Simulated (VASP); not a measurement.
Wanted: the native input for a VASP 6.6.1 run.

```yaml
Task: single point
Functional: r2SCAN
Potentials_or_basis: VASP PAW PBE potentials, release 64 (Sn_d, O)
Cutoff: 580 eV
k_mesh: 1 × 1 × 1, shifted
Occupations: fermi-dirac, width 0.01 eV
Spin: no spin polarisation
Dipole_correction: no
Further_INCAR_settings: ALGO = Normal; EDIFF = 1e-06; NBANDS = 118
```

The system is Sn8O15 (a cell with a defect).

```
Sn O
1.0
     4.82746    4.82746    0.00000
    -4.82746    4.82746    0.00000
     0.00000    0.00000    6.47591
Sn O
8 15
Direct
  0.99236 0.50091 0.25081
  0.49637 0.00127 0.24939
  0.99524 0.00157 0.99969
  0.49231 0.50124 0.99963
  0.98857 0.50238 0.74519
  0.49757 0.00103 0.74944
  0.99717 0.00130 0.49977
  0.49498 0.50084 0.49959
  0.99353 0.80815 0.25110
  0.49699 0.30730 0.24914
  0.99451 0.19405 0.25113
  0.50069 0.69490 0.25032
  0.30259 0.99854 0.99866
  0.79854 0.50184 0.99974
  0.18500 0.50105 0.99710
  0.68920 0.00164 0.00005
  0.99393 0.80960 0.74875
  0.50449 0.30730 0.74935
  0.99214 0.19482 0.74779
  0.50478 0.69472 0.74892
  0.30352 0.00120 0.50005
  0.19227 0.50058 0.49864
  0.68981 0.00027 0.49907
```

One way to write it, as run:

POSCAR

```
Sn8O15
1.0
    4.8274600300      4.8274600300      0.0000000000
   -4.8274600300      4.8274600300      0.0000000000
    0.0000000000      0.0000000000      6.4759066800
Sn O
8 15
Direct
   -0.0076376500      0.5009060900      0.2508100500
    0.4963693500      0.0012682900      0.2493853300
   -0.0047631200      0.0015676700     -0.0003134500
    0.4923101800      0.5012424100     -0.0003687300
   -0.0114288000      0.5023786600      0.7451896700
    0.4975733800      0.0010338900      0.7494415500
   -0.0028304600      0.0013007000      0.4997676800
    0.4949773200      0.5008430700      0.4995915200
   -0.0064693700      0.8081534500      0.2510979800
    0.4969933100      0.3073013400      0.2491403200
   -0.0054907300      0.1940482900      0.2511270600
    0.5006891300      0.6948956700      0.2503217400
    0.3025924600     -0.0014559400     -0.0013371600
    0.7985396000      0.5018384400     -0.0002633200
    0.1850006700      0.5010543100     -0.0028978700
    0.6891953000      0.0016394800      0.0000529200
   -0.0060727600      0.8095967300      0.7487513000
    0.5044933300      0.3072998400      0.7493457700
   -0.0078623800      0.1948155100      0.7477901600
    0.5047773000      0.6947205400      0.7489240300
    0.3035249000      0.0011963400      0.5000450200
    1.1922652700      0.5005789600      0.4986386100
    0.6898068600      0.0002735800      0.4990683500
```

INCAR.step1

```
PREC = Accurate ; ENCUT = 580
ISMEAR = -1 ; SIGMA = 0.01
LREAL = F ; LASPH = T
NELM = 120 ; NBANDS = 118
GGA = PE ; ALGO = Normal
EDIFF = 1E-5 ; LWAVE = T
LCHARG = F ; GGA_COMPAT = F
```

INCAR.step2

```
PREC = Accurate ; ENCUT = 580
EDIFF = 1E-6 ; ISMEAR = -1
SIGMA = 0.01 ; LREAL = F
LASPH = T ; NELM = 120
ALGO = Normal ; ISIF = 2
LWAVE = F ; LCHARG = F
METAGGA = R2SCAN ; LMIXTAU = T
NBANDS = 118 ; ISTART = 1
GGA_COMPAT = F
```

KPOINTS

```
Automatic mesh
0
Gamma
  1 1 1
  0.25 0.25 0.25
```

Potentials or basis: VASP PAW PBE potentials, release 64 (Sn_d, O).

Command:

```console
$ cat potpaw_PBE.64/Sn_d/POTCAR potpaw_PBE.64/O/POTCAR > POTCAR
$ cp INCAR.step1 INCAR
$ mpirun -np 1 vasp_std > vasp.out
$ cp INCAR.step2 INCAR
$ mpirun -np 1 vasp_std > vasp.out
```

Results of the run:

```
Pressure               : -5.3 GPa
Largest force          : 0.140 eV/Å
Band gap on the k mesh : 2.10 eV
```

Caveat: the PAW data sets were made with another functional, which shifts forces and pressure a little; spin-orbit coupling is left out, which moves the levels of the heavy elements.

Wall time 12 min on 1 thread of Intel(R) Xeon(R) Processor (Emerald Rapids), on a shared host, peak memory 0.49 GiB.
